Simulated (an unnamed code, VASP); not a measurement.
## One calculation of NiO, two programs

File INCAR:

```
SYSTEM = NiO
PREC = Accurate ; ENCUT = 520
EDIFF = 1E-6 ; ISMEAR = 0
SIGMA = 0.05 ; LREAL = .FALSE.
LASPH = .TRUE. ; NELM = 150
ALGO = Normal ; ISIF = 2
LWAVE = .FALSE. ; LCHARG = .TRUE.
ISPIN = 2 ; MAGMOM = 2 2 0 0
LORBIT = 11 ; LMAXMIX = 4
LDAU = .TRUE. ; LDAUTYPE = 2
LDAUL = 2 -1 ; LDAUU = 5.5 0
LDAUJ = 0 0 ; LDAUPRINT = 1
GGA = PS ; LELF = .TRUE.
LVHAR = .TRUE. ; NBANDS = 28
```

Contents of KPOINTS:

```
regular mesh
0
G
  9 9 9
  0 0 0
```

Contents of POSCAR:

```
NiO
1.0
    0.0000000000      2.0913095100      2.0913095100
    2.0913095100      0.0000000000      2.0913095100
    4.1826190200      4.1826190200      0.0000000000
Ni O
2 2
Direct
    0.0000000000      0.0000000000      0.0000000000
    0.0000000000      0.0000000000      0.5000000000
    0.5000000000      0.5000000000      0.2500000000
    0.5000000000      0.5000000000      0.7500000000
```

Input for the unnamed code:

```yaml
crystal:
  lattice:
    - [0.0, 2.09130951, 2.09130951]
    - [2.09130951, 0.0, 2.09130951]
    - [4.18261902, 4.18261902, 0.0]
  atoms:
    - { symbol: Ni, position: [0.0, 0.0, 0.0], spin: 2.0 }
    - { symbol: O, position: [0.5, 0.5, 0.25] }
    - { symbol: Ni, position: [0.0, 0.0, 0.5], spin: 2.0 }
    - { symbol: O, position: [0.5, 0.5, 0.75] }
basis:
  ecutwfc: 420
  ecutrho_ratio: 4
kpoints:
  mp_grid: { grid: [9, 9, 9] }
hamiltonian:
  xc: pbesol
  hubbard:
    sites: [{ site: 0, l: d, u_eff: 5.5 }, { site: 2, l: d, u_eff: 5.5 }]
scf:
  occupations: { method: gaussian, width: 0.05 }
  lower_state_search: "off"
  max_iter: 150
output:
  forces: true
  stress: true
  eigenvalues: true
  populations: true
  hubbard: { sites: [{ site: 0, l: d }, { site: 2, l: d }] }
magnetization:
  spin_polarized: true
```

Alike in both runs: task single point; functional PBEsol; k mesh 9 × 9 × 9; occupations gaussian, width 0.05 eV; collinear spin; Hubbard terms Ni d U = 5.5 eV.

|  | VASP | unnamed code |
| --- | --- | --- |
| version | VASP 6.6.1 | unnamed code |
| potentials or method | VASP PAW PBE potentials, release 64 (Ni, O) | scalar-relativistic, plane waves, PAW |
| plane-wave cutoff (eV) | 520 | 420 |
| valence electrons in the cell | 32 | 48 |

VASP gave:

| Item | Value |
| --- | --- |
| gap on the k mesh at the Fermi level (eV) | 1.93 |
| least direct gap on the mesh (eV) | 1.93 |
| pressure (GPa) | -7.4 |
| net moment per atom (μB) | 1.00 |
| size of the moment on the site where the two differ most (μB) | 1.79 |

Which values does the unnamed code return?

gap on the k mesh at the Fermi level (eV): 1.69; least direct gap on the mesh (eV): 1.69; pressure (GPa): 1.9; net moment per atom (μB): 1.00; size of the moment on the site where the two differ most (μB): 1.70.

VASP's potentials were made for PBE, not for PBEsol. Site moments also hang on the region over which each program counts them. The programs project onto different local orbitals, so the same U acts differently, and such runs can settle in different states. VASP's potentials hold 32 valence electrons a cell and the unnamed code's 48, so a difference there can come from the potentials and not from the codes.

Time and hardware:

|  | unnamed code | VASP |
| --- | --- | --- |
| wall time | 12 s | not given |
| run on | 2 threads | 1 core |
| processor | Arm Neoverse V2 | Intel Xeon 8481C |
| launch command | `dft run input.yaml --threads 2 --pin off --max-ram 3072MiB --backend cpu --events-out ev --progress --plain --runs-dir out` | `mpirun -np 1 vasp_std > vasp.out` |

Each run was timed once on a shared host, so it is rough. A run may also have computed things that aren't shown. The unnamed code was a development build.
